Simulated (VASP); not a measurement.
# PbSe (Fm-3m) in VASP: notebook, part 2 of 2

VASP 6.6.1. Earlier steps stand in the parts before.

## 4. Relaxation of cell and atoms, r2SCAN, target pressure -2 GPa, at which the enthalpy is minimised

This run uses another cell than the first one, of 29.49 Å³/atom.

Contents of POSCAR:

```
PbSe
1.0
    3.0896071229      3.0896071229      0.0000000000
   -3.0896071229      3.0896071229      0.0000000000
    0.0000000000      3.0896071229      3.0896071229
Pb Se
1 1
Direct
    0.0000000000      0.0000000000      0.0000000000
    0.5000000000      0.5000000000      0.0000000000
```

Contents of INCAR.step1:

```
SYSTEM = PbSe
PREC = Accurate
ENCUT = 550
ISMEAR = 0
SIGMA = 0.01
LREAL = .False.
LASPH = .True.
NELM = 120
GGA = PE
ALGO = Normal
EDIFF = 1E-5
LWAVE = .True.
LCHARG = .False.
GGA_COMPAT = .False.
IBRION = 2
ISIF = 3
EDIFFG = -0.005
NELMIN = 4
NSW = 100
```

Contents of INCAR.step2:

```
SYSTEM = PbSe
PREC = Accurate
ENCUT = 550
EDIFF = 1E-7
ISMEAR = 0
SIGMA = 0.01
LREAL = .False.
LASPH = .True.
NELM = 120
ALGO = Normal
ISIF = 3
LWAVE = .False.
LCHARG = .False.
METAGGA = R2SCAN
LMIXTAU = .True.
IBRION = 2
NSW = 100
EDIFFG = -0.002
PSTRESS = -20.0
ISTART = 1
GGA_COMPAT = .False.
NELMIN = 4
```

Contents of KPOINTS:

```
Automatic mesh
0
Gamma
  6 6 6
  0 0 0
```

Potentials or basis: VASP PAW PBE potentials, release 64 (Pb_d, Se).

On the command line:

```sh
$ cat potpaw_PBE.64/Pb_d/POTCAR potpaw_PBE.64/Se/POTCAR > POTCAR
$ cp INCAR.step1 INCAR
$ mpirun -np 1 vasp_std > vasp.out
$ cp INCAR.step2 INCAR
$ mpirun -np 1 vasp_std > vasp.out
```

OUTCAR:

```text
SYSTEM = PbSe
   PREC = Accurate
   ENCUT = 550
   EDIFF = 1E-7
   ISMEAR = 0
   LREAL = .False.
   LASPH = .True.
   NELM = 120
   ISIF = 3
   METAGGA = R2SCAN
   IBRION = 2
   NSW = 100
   EDIFFG = -0.002
   PSTRESS = -20.0
   ISTART = 1
   NELMIN = 4

 ion  position               nearest neighbor table
   1  0.000  0.000  0.000-   2 3.09   2 3.09   2 3.09   2 3.09   2 3.09   2 3.09
   2  0.500  0.500  0.000-   1 3.09   1 3.09   1 3.09   1 3.09   1 3.09   1 3.09

  LATTYP: Found a face centered cubic cell.
 ALAT       =     6.1792142458

  Lattice vectors:

 A1 = (   0.0000000000,   3.0896071229,   3.0896071229)
 A2 = (   3.0896071229,   0.0000000000,   3.0896071229)
 A3 = (   3.0896071229,   3.0896071229,   0.0000000000)

Analysis of symmetry for initial positions (statically):
=====================================================================
[... 173 lines left out ...]
  Total       -0.0189146     -0.0189146     -0.0189146     -0.0000000     -0.0000000      0.0000000
  in kB       -0.5137680     -0.5137680     -0.5137680     -0.0000000     -0.0000000      0.0000000
  external PRESSURE =      19.4862320 kB  Pullay stress =     -20.0000000 kB
[... 63 lines left out ...]
--------------------------------------- Ionic step        3  -------------------------------------------

 number of electron      20.0000000 magnetization

 Free energy of the ion-electron system (eV)
  ---------------------------------------------------
  ext. energy  EPLUGINS =         0.00000000
  ---------------------------------------------------
  free energy    TOTEN  =       -71.92477238 eV

  energy without entropy =      -71.92477238  energy(sigma->0) =      -71.92477238

 E-fermi :   4.1246     XC(G=0):  -9.7278

 val. band max:        4.0183352134   @ k =   0.5000   0.0000   0.0000
 cond. band min:       4.8155388285   @ k =   0.5000   0.0000   0.0000
 fundamental gap:      0.7972036151
 Fermi energy:         4.1245904786

 k-point     1 :       0.0000    0.0000    0.0000
  band No.  band energies     occupation
      1     -13.2943      2.00000
      2     -13.2943      2.00000
      3     -13.2942      2.00000
      4     -13.2873      2.00000
      5     -13.2873      2.00000
      6      -9.4884      2.00000
      7      -2.3998      2.00000
      8       2.3700      2.00000
      9       2.3700      2.00000
     10       2.3700      2.00000
     11       8.9505      0.00000
     12       8.9505      0.00000
     13       8.9505      0.00000
     14      11.1784      0.00000
[... 286 lines left out ...]
  energy  without entropy=      -71.9247723810  energy(sigma->0) =      -71.92477238

  enthalpy is  TOTEN    =       -72.6921499287 eV   P V=       -0.7673775477

 reached required accuracy - stopping structural energy minimisation
```

Run time: 3 min. Hardware: 1 thread of Intel Xeon 8481C, shared host; peak memory 0.24 GiB.

What came out:

```
Free energy                                                : -71.9248 eV
Relaxed volume                                             : 30.74 Å³/atom
Relaxed cell                                               : a = 4.430 Å, b = 4.430 Å, c = 4.430 Å, α = 60.00°, β = 60.00°, γ = 90.00°
Space group after relaxing (to 0.1 Å)                      : Fm-3m (No. 225)
Energy change on relaxing (the run minimises the enthalpy) : +8.3 meV/atom
Ionic steps                                                : 3
Pressure after relaxing                                    : -2.0 GPa
Band gap on the k mesh                                     : 0.80 eV
```

Step by step:
```tsv
step	energy change (eV)	largest force (eV/Å)	pressure (GPa)	volume (Å³)
1	0.0000	0.0000	-0.05	58.98
2	0.0252	0.0000	-2.42	62.10
3	0.0165	0.0000	-1.99	61.47
```

Final structure:
```yaml
crystal:
  lattice:
    - [3.13247, 3.13247, 0.00000]
    - [-3.13247, 3.13247, 0.00000]
    - [0.00000, 3.13247, 3.13247]
  atoms:
    - { symbol: Pb, position: [0.00000, 0.00000, 0.00000] }
    - { symbol: Se, position: [0.50000, 0.50000, 0.00000] }
```

Levels at points of the mesh, in eV from the valence-band top:
```tsv
k point	band 7	band 8	band 9	band 10	band 11	band 12	band 13	band 14
(0.00, 0.00, 0.00)	-6.42	-1.65	-1.65	-1.65	4.93	4.93	4.93	7.16
(0.50, 0.00, 0.00)	-8.63	-1.28	-1.28	0.00	0.80	2.12	2.12	9.04
(0.50, 0.50, 0.00)	-7.39	-4.51	-2.89	-2.89	4.36	5.77	5.77	6.22
```

Caveat: the cell is relaxed towards a set pressure, so the run minimises the enthalpy, not the energy; the PAW data sets were made with another functional, which shifts forces and pressure a little; spin-orbit coupling is left out, which moves the levels of the heavy elements.

## 5. Overview

| task | cell | gap on the mesh (eV) | pressure (GPa) |
| --- | --- | --- | --- |
| single point | a = 4.089 Å, angles 60.0, 60.0, 90.0°, 2 atoms | 0.17 | 15.1 |
| single point | a = 4.316 Å, angles 60.0, 60.0, 90.0°, 2 atoms | 0.55 | 2.0 |
| relaxation of cell and atoms | relaxed to -2 GPa from a = 4.369 Å, angles 60.0, 60.0, 90.0°, 2 atoms | 0.80 | -2.0 |

Alike in all rows: level r2SCAN; potentials or basis VASP PAW PBE potentials, release 64 (Pb_d, Se); no spin polarisation; k mesh 6 × 6 × 6; cutoff (eV) 550; smearing gaussian 0.01 eV.

Caveats: the PAW data sets were made with another functional, which shifts forces and pressure a little; spin-orbit coupling is left out, which moves the levels of the heavy elements; the cell stands under pressure (at least some runs); the cell is relaxed towards a set pressure, so the run minimises the enthalpy, not the energy (at least some runs).

Total energies depend on the potentials used, so only differences within one code and one set of settings carry meaning.
